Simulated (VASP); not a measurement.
A run of VASP 6.6.1 is set up as follows.

INCAR

```
ALGO = Normal
EDIFF = 1E-7
EDIFFG = -0.05
ENCUT = 450
GGA = PE
GGA_COMPAT = False
IBRION = 2
ISIF = 2
ISMEAR = 0
ISPIN = 2
LASPH = True
LCHARG = False
LORBIT = 11
LREAL = Auto
LWAVE = False
MAGMOM = 0.5 0.5 0 0.5 0 0 0 0 0 0.5 0 0 0 0 0 0 0 0 0 0 0 0 0 0 0 0 0 0.5 0 0 0 0 0 0 0 0 0 0 0 0 0 0 0 0 0 0 0 0 0 0 0 0 0 0
NCORE = 2
NELM = 200
NELMIN = 4
NSW = 45
PREC = Accurate
SIGMA = 0.05
```

File KPOINTS:

```
k-points
0
Gamma
  1 1 1
```

POSCAR

```
In27P26S
1.0
    0.0000000000      8.7915000000      8.7915000000
    8.7915000000      0.0000000000      8.7915000000
    8.7915000000      8.7915000000      0.0000000000
In S P
27 1 26
Direct
   -0.0007820305     -0.0012472622     -0.0019666627
   -0.0021536031     -0.0009286233      0.3331335901
    0.0000000000      0.0000000000      0.6666670000
    0.0017666650      0.3302648361     -0.0038590006
    0.0000000000      0.3333330000      0.3333330000
    0.0000000000      0.3333330000      0.6666670000
    0.0000000000      0.6666670000      0.0000000000
    0.0000000000      0.6666670000      0.3333330000
    0.0000000000      0.6666670000      0.6666670000
    0.3372453445     -0.0016851448     -0.0007272376
    0.3333330000      0.0000000000      0.3333330000
    0.3333330000      0.0000000000      0.6666670000
    0.3333330000      0.3333330000      0.0000000000
    0.3333330000      0.3333330000      0.3333330000
    0.3333330000      0.3333330000      0.6666670000
    0.3333330000      0.6666670000      0.0000000000
    0.3333330000      0.6666670000      0.3333330000
    0.3333330000      0.6666670000      0.6666670000
    0.6666670000      0.0000000000      0.0000000000
    0.6666670000      0.0000000000      0.3333330000
    0.6666670000      0.0000000000      0.6666670000
    0.6666670000      0.3333330000      0.0000000000
    0.6666670000      0.3333330000      0.3333330000
    0.6666670000      0.3333330000      0.6666670000
    0.6666670000      0.6666670000      0.0000000000
    0.6666670000      0.6666670000      0.3333330000
    0.6666670000      0.6666670000      0.6666670000
    0.0862521205      0.0866932160      0.0851346745
    0.0833330000      0.0833330000      0.4166670000
    0.0833330000      0.0833330000      0.7500000000
    0.0833330000      0.4166670000      0.0833330000
    0.0833330000      0.4166670000      0.4166670000
    0.0833330000      0.4166670000      0.7500000000
    0.0833330000      0.7500000000      0.0833330000
    0.0833330000      0.7500000000      0.4166670000
    0.0833330000      0.7500000000      0.7500000000
    0.4166670000      0.0833330000      0.0833330000
    0.4166670000      0.0833330000      0.4166670000
    0.4166670000      0.0833330000      0.7500000000
    0.4166670000      0.4166670000      0.0833330000
    0.4166670000      0.4166670000      0.4166670000
    0.4166670000      0.4166670000      0.7500000000
    0.4166670000      0.7500000000      0.0833330000
    0.4166670000      0.7500000000      0.4166670000
    0.4166670000      0.7500000000      0.7500000000
    0.7500000000      0.0833330000      0.0833330000
    0.7500000000      0.0833330000      0.4166670000
    0.7500000000      0.0833330000      0.7500000000
    0.7500000000      0.4166670000      0.0833330000
    0.7500000000      0.4166670000      0.4166670000
    0.7500000000      0.4166670000      0.7500000000
    0.7500000000      0.7500000000      0.0833330000
    0.7500000000      0.7500000000      0.4166670000
    0.7500000000      0.7500000000      0.7500000000
```

Potentials or basis: VASP PAW PBE potentials, release 64 (In_d, S, P).

Run with:

```sh
$ cat potpaw_PBE.64/In_d/POTCAR potpaw_PBE.64/S/POTCAR potpaw_PBE.64/P/POTCAR > POTCAR
$ mpirun -np 8 vasp_gam > vasp.out
```

Q: What does it give for the energy gained by relaxing?

A: 3.2 meV/atom.

Q: What does it give for the band gap on the k mesh?

A: 0.71 eV.

Final structure:
```
In S P
1.0
     0.00000    8.79150    8.79150
     8.79150    0.00000    8.79150
     8.79150    8.79150    0.00000
In S P
27 1 26
Cartesian
  17.5399 17.5426 17.5433
  11.7689 11.7665 17.5294
  14.6516 14.6516 17.5805
  11.7562 17.5303 11.7704
  5.8653 11.7178 11.7200
  8.7899 14.6370 11.7187
  14.6509 17.5814 14.6506
  8.7920 11.7196 14.6412
  11.7267 14.6511 14.6542
  17.5269 11.7823 11.7793
  11.7219 5.8693 11.7173
  14.6411 8.7931 11.7201
  11.7223 11.7175 5.8687
  5.8613 5.8612 5.8610
  8.7912 8.7951 5.8750
  14.6416 11.7196 8.7925
  8.7941 5.8722 8.7931
  11.7206 8.7922 8.7923
  17.5794 14.6560 14.6558
  11.7187 8.7910 14.6404
  14.6524 11.7258 14.6530
  11.7203 14.6427 8.7924
  5.8701 8.7921 8.7958
  8.7924 11.7207 8.7926
  14.6500 14.6556 11.7248
  8.7922 8.7926 11.7209
  11.7206 11.7209 11.7209
  1.4571 1.4776 1.4724
  4.3938 4.3922 1.4734
  7.3255 7.3256 1.4769
  4.3900 1.4711 4.3907
  7.3208 4.3931 4.3956
  10.2385 7.3194 4.4017
  7.3258 1.4756 7.3256
  10.2441 4.3964 7.3240
  13.1865 7.3284 7.3280
  1.4795 4.4014 4.4013
  4.3965 7.3235 4.3952
  7.3233 10.2452 4.3985
  4.3964 4.3956 7.3238
  7.3240 7.3253 7.3270
  10.2575 10.2575 7.3286
  7.3213 4.4012 10.2442
  10.2572 7.3287 10.2570
  13.1840 10.2567 10.2565
  1.4759 7.3289 7.3297
  4.3978 10.2416 7.3235
  7.3277 13.1859 7.3283
  4.3917 7.3275 10.2465
  7.3276 10.2573 10.2576
  10.2573 13.1841 10.2557
  7.3270 7.3286 13.1857
  10.2564 10.2566 13.1842
  13.1860 13.1856 13.1851
```

Caveat: the k points lie up to 0.62 Å⁻¹ apart; spin-orbit coupling is left out, which moves the levels of the heavy elements.

The PBE relaxation behind this (54 atoms in its input) took 33 min (wall time) on 8 MPI ranks of Intel Xeon Platinum 8175M (Skylake/Cascade Lake). The host was shared, so the time is rough.
